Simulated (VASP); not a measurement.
# HC20 in VASP: a series of runs

HC20 is run at these levels: PBE; tasks: single point.

Everything below comes from runs of VASP 6.6.1. Logs are shortened: lines on timing, memory, paths and dates and some standing lists are left out, and cuts for length are marked.

## (1) The cell of the first run

The cell holds a slab with vacuum, 21 atoms: a = 5.051 Å, b = 3.572 Å, c = 20.379 Å, α = 90.00°, β = 90.00°, γ = 90.00°.

## (2) Single point, PBE, collinear spin

The input, INCAR:

```
PREC = Accurate
ENCUT = 520
EDIFF = 1E-7
ISMEAR = 0
SIGMA = 0.05
LREAL = Auto
LASPH = True
NELM = 150
ALGO = Normal
ISIF = 2
LWAVE = False
LCHARG = False
ISPIN = 2
MAGMOM = 0 0 0 0 0 0 0 0 0 0 0 0 0 0 0 0 0 0 0 0 1
LORBIT = 11
LDIPOL = True
IDIPOL = 3
DIPOL = 0.5 0.5 0.327
GGA = PE
NBANDS = 60
```

The input, KPOINTS:

```
regular mesh
0
Gamma
  5 8 1
```

The input, POSCAR:

```
HC20
1.0
    5.0509324483      0.0000000000      0.0000000000
    0.0000000000      3.5715485855      0.0000000000
    0.0000000000      0.0000000000     20.3790412154
C H
20 1
Direct
    0.2500000000      0.0000000000      0.1962800878
    0.7500000000      0.0000000000      0.1962800878
    0.0000000000      0.2500000000      0.1962800878
    0.5000000000      0.2500000000      0.1962800878
    0.0000000000      0.5000000000      0.2582424294
    0.5000000000      0.5000000000      0.2582424294
    0.2500000000      0.7500000000      0.2582424294
    0.7500000000      0.7500000000      0.2582424294
    0.2500000000      0.0024640218      0.3199149169
    0.7500000000      0.0024640218      0.3199149169
    0.0000000000      0.2475359782      0.3199149169
    0.5000000000      0.2475359782      0.3199149169
    0.0000000000      0.5097084369      0.3835991966
    0.5000000000      0.5097084369      0.3835991966
    0.2500000000      0.7402915631      0.3835991966
    0.7500000000      0.7402915631      0.3835991966
    0.2500000000      0.0294931925      0.4356947474
    0.7500000000      0.0294931925      0.4356947474
    0.0000000000      0.2205068075      0.4356947474
    0.5000000000      0.2205068075      0.4356947474
    0.2500000000      0.0294931925      0.4915385382
```

Potentials or basis: VASP PAW PBE potentials, release 64 (C, H).

On the command line:

```console
$ cat potpaw_PBE.64/C/POTCAR potpaw_PBE.64/H/POTCAR > POTCAR
$ mpirun -np 1 vasp_std > vasp.out
```

OUTCAR:

```text
PREC = Accurate
   ENCUT = 520
   EDIFF = 1E-7
   ISMEAR = 0
   LREAL = Auto
   LASPH = True
   NELM = 150
   ISIF = 2
   ISPIN = 2
   LORBIT = 11
   GGA = PE

 ion  position               nearest neighbor table
   1  0.250  0.000  0.196-   3 1.55   4 1.55   7 1.55
   2  0.750  0.000  0.196-   3 1.55   4 1.55   8 1.55
   3  0.000  0.250  0.196-   1 1.55   2 1.55   5 1.55
   4  0.500  0.250  0.196-   1 1.55   2 1.55   6 1.55
   5  0.000  0.500  0.258-   7 1.55   8 1.55   3 1.55  11 1.55
   6  0.500  0.500  0.258-   7 1.55   8 1.55   4 1.55  12 1.55
   7  0.250  0.750  0.258-   5 1.55   6 1.55   1 1.55   9 1.55
   8  0.750  0.750  0.258-   5 1.55   6 1.55   2 1.55  10 1.55
   9  0.250  0.002  0.320-  11 1.54  12 1.54   7 1.55  15 1.60
  10  0.750  0.002  0.320-  11 1.54  12 1.54   8 1.55  16 1.60
  11  0.000  0.248  0.320-   9 1.54  10 1.54   5 1.55  13 1.60
  12  0.500  0.248  0.320-   9 1.54  10 1.54   6 1.55  14 1.60
  13  0.000  0.510  0.384-  19 1.48  16 1.51  15 1.51  11 1.60
  14  0.500  0.510  0.384-  20 1.48  16 1.51  15 1.51  12 1.60
  15  0.250  0.740  0.384-  17 1.48  14 1.51  13 1.51   9 1.60
  16  0.750  0.740  0.384-  18 1.48  14 1.51  13 1.51  10 1.60
  17  0.250  0.029  0.436-  21 1.14  20 1.44  19 1.44  15 1.48
  18  0.750  0.029  0.436-  19 1.44  20 1.44  16 1.48
  19  0.000  0.221  0.436-  17 1.44  18 1.44  13 1.48
  20  0.500  0.221  0.436-  17 1.44  18 1.44  14 1.48
  21  0.250  0.029  0.492-  17 1.14

  LATTYP: Found a simple orthorhombic cell.
 ALAT       =     3.5715485855
 B/A-ratio  =     1.4142135624
 C/A-ratio  =     5.7059397983

  Lattice vectors:

 A1 = (   0.0000000000,  -3.5715485855,   0.0000000000)
 A2 = (   5.0509324483,   0.0000000000,   0.0000000000)
 A3 = (   0.0000000000,   0.0000000000,  20.3790412154)

Analysis of symmetry for initial positions (statically):
=====================================================================
 Subroutine PRICEL returns:
 Original cell was already a primitive cell.

 Routine SETGRP: Setting up the symmetry group for a
 simple orthorhombic supercell.

 Subroutine GETGRP returns: Found  2 space group operations
 (whereof  1 operations were pure point group operations)
 out of a pool of  8 trial point group operations.

The static configuration has the point symmetry C_1 .
 The point group associated with its full space group is C_1h.

Analysis of symmetry for dynamics (positions and initial velocities):
=====================================================================
 Subroutine PRICEL returns:
 Original cell was already a primitive cell.

 Routine SETGRP: Setting up the symmetry group for a
 simple orthorhombic supercell.

 Subroutine GETGRP returns: Found  2 space group operations
 (whereof  1 operations were pure point group operations)
 out of a pool of  8 trial point group operations.

The dynamic configuration has the point symmetry C_1 .
 The point group associated with its full space group is C_1h.

Analysis of structural, dynamic, and magnetic symmetry:
=====================================================================
 Subroutine PRICEL returns:
 Original cell was already a primitive cell.

 Routine SETGRP: Setting up the symmetry group for a
 simple orthorhombic supercell.

 Subroutine GETGRP returns: Found  2 space group operations
 (whereof  1 operations were pure point group operations)
 out of a pool of  8 trial point group operations.

The overall configuration has the point symmetry C_1 .
 The point group associated with its full space group is C_1h.

 Subroutine INISYM returns: Found  2 space group operations
 (whereof  1 operations are pure point group operations),
 and found     1 'primitive' translations

----------------------------------------------------------------------------------------

                                     Primitive cell

  volume of cell :     367.6308

  direct lattice vectors                    reciprocal lattice vectors
     5.050932448  0.000000000  0.000000000     0.197983246  0.000000000  0.000000000
     0.000000000  3.571548585  0.000000000     0.000000000  0.279990591  0.000000000
     0.000000000  0.000000000 20.379041215     0.000000000  0.000000000  0.049070022

  length of vectors
[... 102 lines left out ...]
   ISTART =      0    job   : 0-new  1-cont  2-samecut
   ICHARG =      2    charge: 1-file 2-atom 10-const
   ISPIN  =      2    spin polarized calculation?
   LNONCOLLINEAR =      F non collinear calculations
   LSORBIT =      F    spin-orbit coupling
   LASPH  =      T    aspherical Exc in radial PAW
   ENCUT  =  520.0 eV  38.22 Ry    6.18 a.u.   9.39  6.64 37.89*2*pi/ulx,y,z
   NELM   =    150;   NELMIN=  2; NELMDL= -5     # of ELM steps
   EDIFF  = 0.1E-06   stopping-criterion for ELM
   LREAL  =      T    real-space projection
   EDIFFG = 0.1E-05   stopping-criterion for IOM
   NSW    =      0    number of steps for IOM
   IBRION =     -1    ionic relax: 0-MD 1-quasi-New 2-CG
   NFREE  =      0    steps in history (QN), initial steepest desc. (CG)
   ISIF   =      2    stress and relaxation
   ISYM   =      2    0-nonsym 1-usesym 2-fastsym
   POTIM  = 0.5000    time-step for ionic-motion
   TEBEG  =    0.0;   TEEND  =   0.0 temperature during run
   PSTRESS=    0.0 pullay stress
   NELECT =      81.0000    total number of electrons
   NUPDOWN=      -1.0000    fix difference up-down
   EMIN   =  10.00;   EMAX   =-10.00  energy-range for DOS
   EFERMI =   0.00;   METHOD = LEGACY
   ISMEAR =     0;   SIGMA  =   0.05  broadening in eV -4-tet -1-fermi 0-gaus
   EFERMI_NEDOS =   21; number of points for ismear=-14 and -15
   IALGO  =     38    algorithm
   IMIX   =      4    mixing-type and parameters
     AMIX     =   0.40;   BMIX     =  1.00
     AMIX_MAG =   1.60;   BMIX_MAG =  1.00
  volume/ion in A,a.u.               =      17.51       118.14
  Fermi-wavevector in a.u.,A,eV,Ry     =   0.988779  1.868521 13.302196  0.977684
  Thomas-Fermi vector in A             =   2.120330
   LORBIT       =     11    0 simple, 1 ext, 2 COOP (PROOUT), +10 PAW based schemes
   GGA     = PE    functional components
   LHFCALC =     F    Hartree Fock is set to
   AEXX    =    0.0000 exact exchange contribution
   IVDW    =     0    specifies the selected vdW correction
   LEPSILON=     F    determine dielectric tensor
   LRPA    =     F    only Hartree local field effects (RPA)
 spin polarized calculation
 Gauss-broadening in eV      SIGMA  =   0.05
  energy-cutoff  :      520.00
  volume of cell :      367.63
 maximum number of plane-waves:      9943
 NGX is ok and might be reduce to    40

 dipolmoment           0.000000      0.000000      0.042620 electrons x Angstroem

 number of electron      81.0000005 magnetization       0.9895683

 dipolmoment           0.000000      0.000000     -0.125508 electrons x Angstroem

 Free energy of the ion-electron system (eV)
  ---------------------------------------------------
  ext. energy  EPLUGINS =         0.00000000
  ---------------------------------------------------
  free energy    TOTEN  =      -172.34050118 eV

  energy without entropy =     -172.33989519  energy(sigma->0) =     -172.34019818

 E-fermi :  -0.2980     XC(G=0):  -5.0892

 val. band max:       -0.3433912367   @ k =   0.4000   0.0000   0.0000
 cond. band min:      -0.2699873007   @ k =   0.0000   0.0000   0.0000
 fundamental gap:      0.0734039360
 Fermi energy:        -0.2980233019

 spin component 1

 k-point     1 :       0.0000    0.0000    0.0000
  band No.  band energies     occupation
      1     -21.8646      1.00000
      2     -20.0614      1.00000
      3     -17.4868      1.00000
      4     -17.4581      1.00000
      5     -17.1144      1.00000
      6     -15.7916      1.00000
[... 814 lines left out ...]
     51       7.5090      0.00000
     52       7.6420      0.00000
 Fermi energy:        -0.2980233019

 spin component 2

 k-point     1 :       0.0000    0.0000    0.0000
  band No.  band energies     occupation
      1     -21.8103      1.00000
      2     -19.9964      1.00000
      3     -17.4502      1.00000
      4     -17.3773      1.00000
      5     -17.0400      1.00000
      6     -15.7224      1.00000
[... 814 lines left out ...]
     51       7.5502      0.00000
     52       7.6484      0.00000
 [bands above 52 left out]

------------------------ aborting loop because EDIFF is reached ----------------------------------------

 vacuum level on the upper side and lower side of the slab       (xc-potential included)        -0.616         0.610

  FORCE on cell =-STRESS in cart. coord.  units (eV):
  Direction    XX          YY          ZZ          XY          YZ          ZX
  --------------------------------------------------------------------------------------
  -------------------------------------------------------------------------------------
  Total       -2.4411468     13.3224273     -2.6555857      0.0000000     -2.4375691      0.0000000
  in kB      -10.6387991     58.0606736    -11.5733484      0.0000000    -10.6232069      0.0000000
  external PRESSURE =      11.9495087 kB  Pullay stress =       0.0000000 kB

 VOLUME and BASIS-vectors are now :
 -----------------------------------------------------------------------------
  energy-cutoff  :      520.00
  volume of cell :      367.63
      direct lattice vectors                 reciprocal lattice vectors
     5.050932448  0.000000000  0.000000000     0.197983246  0.000000000  0.000000000
     0.000000000  3.571548585  0.000000000     0.000000000  0.279990591  0.000000000
     0.000000000  0.000000000 20.379041215     0.000000000  0.000000000  0.049070022

 POSITION                                       TOTAL-FORCE (eV/Angst)
 -----------------------------------------------------------------------------------
      1.26273      0.00000      4.00000         0.000000      4.042310      0.999982
      3.78820      0.00000      4.00000         0.000000      3.989629      0.959947
      0.00000      0.89289      4.00000         0.038698     -3.961188      1.022007
      2.52547      0.89289      4.00000        -0.038698     -3.961188      1.022007
      0.00000      1.78577      5.26273         0.010283      0.957202     -1.108767
      2.52547      1.78577      5.26273        -0.010283      0.957202     -1.108767
[... 13 lines left out ...]
      2.52547      0.78755      8.87904         2.116969      2.067250     -1.231632
      1.26273      0.10534     10.01708         0.000000     -2.561909      0.023882
 -----------------------------------------------------------------------------------
    total drift:                                0.000000      0.000054     -0.025164

  FREE ENERGIE OF THE ION-ELECTRON SYSTEM (eV)
  ---------------------------------------------------
  free  energy   TOTEN  =      -172.3405011812 eV

  energy  without entropy=     -172.3398951853  energy(sigma->0) =     -172.34019818

 vacuum level on the upper side and lower side of the slab         4.034         5.290

 total charge

# of ion       s       p       d       tot
------------------------------------------
    1        0.834   1.583   0.000   2.417
    2        0.835   1.580   0.000   2.415
    3        0.836   1.581   0.000   2.417
    4        0.836   1.581   0.000   2.417
    5        0.833   1.709   0.000   2.542
    6        0.833   1.709   0.000   2.542
[... 13 lines left out ...]
   20        0.860   1.756   0.000   2.615
   21        0.588   0.043   0.000   0.632
--------------------------------------------------
tot         17.389  34.291   0.000  51.680

 magnetization (x)

# of ion       s       p       d       tot
------------------------------------------
    1        0.053   0.304   0.000   0.357
    2        0.051   0.298   0.000   0.348
    3       -0.047  -0.283   0.000  -0.329
    4       -0.047  -0.283   0.000  -0.329
    5        0.009   0.036   0.000   0.045
    6        0.009   0.036   0.000   0.045
[... 13 lines left out ...]
   20        0.029   0.255   0.000   0.284
   21        0.019   0.002   0.000   0.022
--------------------------------------------------
tot          0.092   0.479   0.000   0.571
```

It took 72 min on 1 thread of Oxide Virtual Turin-like, shared host; peak memory 0.76 GiB.

Results:

| Item | Value |
| --- | --- |
| Free energy | -172.3405 eV |
| Largest force | 4.164 eV/Å |
| Band gap on the k mesh | 0.07 eV (least direct gap 0.12 eV) |
| Net moment | 0.99 μB per cell |
| Site moments | C +0.36, +0.35, -0.33, +0.04, -0.04, +0.02, +0.01, +0.00, -0.01, +0.03, -0.00, -0.15, +0.28 (each value once); H +0.02 μB |
| Valence electrons inside the program's atomic spheres | C 2.42, 2.54, 2.56, 2.60, 2.61, 2.73, 2.62 (each value once); H 0.63 |

Forces in eV/Å, atoms in the order of the input:
```
C    0.000  4.042  1.000
C    0.000  3.990  0.960
C    0.039 -3.961  1.022
C   -0.039 -3.961  1.022
C    0.010  0.957 -1.109
C   -0.010  0.957 -1.109
C    0.000 -0.931 -0.972
C    0.000 -0.930 -0.992
C    0.000 -0.429  0.167
C    0.000 -0.050  0.046
C   -0.019  0.062  0.016
C    0.019  0.062  0.016
C   -0.320 -0.277 -0.372
C    0.320 -0.277 -0.372
C    0.000  0.282 -1.306
C    0.000 -0.076 -0.318
C    0.000 -1.288  3.881
C    0.000  0.255  0.858
C   -2.117  2.067 -1.232
C    2.117  2.067 -1.232
H    0.000 -2.562  0.024
```

## (3) Single point, PBE, collinear spin

The input, INCAR:

```
SYSTEM = HC20
ALGO = Normal ; DIPOL = 0.5 0.5 0.327
EDIFF = 1E-7 ; ENCUT = 520
GGA = PE ; IDIPOL = 3
ISIF = 2 ; ISMEAR = 0
ISPIN = 2 ; LASPH = .True.
LCHARG = .False. ; LDIPOL = .True.
LORBIT = 11 ; LREAL = Auto
LWAVE = .False. ; MAGMOM = 0 0 0 0 0 0 0 0 0 0 0 0 0 0 0 0 0 0 0 0 1
NBANDS = 60 ; NELM = 150
PREC = Accurate ; SIGMA = 0.05
```

The input, KPOINTS:

```
k-points
0
Gamma
  5 8 1
  0 0 0
```

Changes to POSCAR since step 2:

```diff
@@ -28,2 +28,2 @@
     0.5000000000      0.2205068075      0.4356947474
-    0.2500000000      0.0294931925      0.4915385382
+    0.5000000000      0.0294931925      0.4928472961
```

Potentials or basis: VASP PAW PBE potentials, release 64 (C, H).

On the command line:

```console
$ cat potpaw_PBE.64/C/POTCAR potpaw_PBE.64/H/POTCAR > POTCAR
$ mpirun -np 1 vasp_std > vasp.out
```

It took 42 min on 1 thread of Oxide Virtual Turin-like, shared host; peak memory 0.78 GiB.

The run converged. Its results:

| Quantity | Value |
| --- | --- |
| Free energy | -170.4938 eV |
| Largest force | 4.434 eV/Å |
| Net moment | 0.00 μB per cell |
| Valence electrons inside the program's atomic spheres | C 2.41, 2.54, 2.56, 2.55, 2.60, 2.62, 2.64 (each value once); H 0.46 |

Forces on the atoms (eV/Å):
```
C    0.006  4.270  1.060
C   -0.006  4.270  1.060
C    0.000 -4.319  1.003
C    0.000 -4.243  1.062
C    0.000  0.883 -1.076
C    0.000  1.006 -1.123
C    0.000 -0.929 -1.143
C    0.000 -0.929 -1.143
C   -0.033 -0.051  0.126
C    0.033 -0.051  0.126
C    0.000  0.087 -0.024
C    0.000 -0.088  0.370
C    0.000 -0.284 -0.109
C    0.000  0.569 -0.446
C   -0.164  0.249 -0.559
C    0.164  0.249 -0.559
C   -0.955 -1.076  0.029
C    0.955 -1.076  0.029
C    0.000  0.083  0.592
C    0.000 -0.103  0.726
H    0.000  1.485 -0.002
```

Levels at points of the mesh, in eV from the Fermi level:
Spin up:
```tsv
k point	band 36	band 37	band 38	band 39	band 40	band 41	band 42	band 43	band 44	band 45
(0.00, 0.00, 0.00)	-2.23	-1.28	-1.12	-0.84	-0.25	-0.13	-0.07	1.29	2.60	3.24
(0.00, 0.50, 0.00)	-2.52	-1.54	-0.65	-0.41	-0.40	0.17	0.26	0.40	0.43	3.44
```
Spin down:
```
           k point  band 37  band 38  band 39  band 40  band 41  band 42  band 43  band 44
(0.00, 0.00, 0.00)    -1.28    -1.12    -0.84    -0.25    -0.13    -0.07     1.29     2.60
(0.00, 0.50, 0.00)    -1.54    -0.65    -0.41    -0.40     0.17     0.26     0.40     0.43
```

The gap in the log of VASP goes by the Fermi energy; the results here count the filled bands.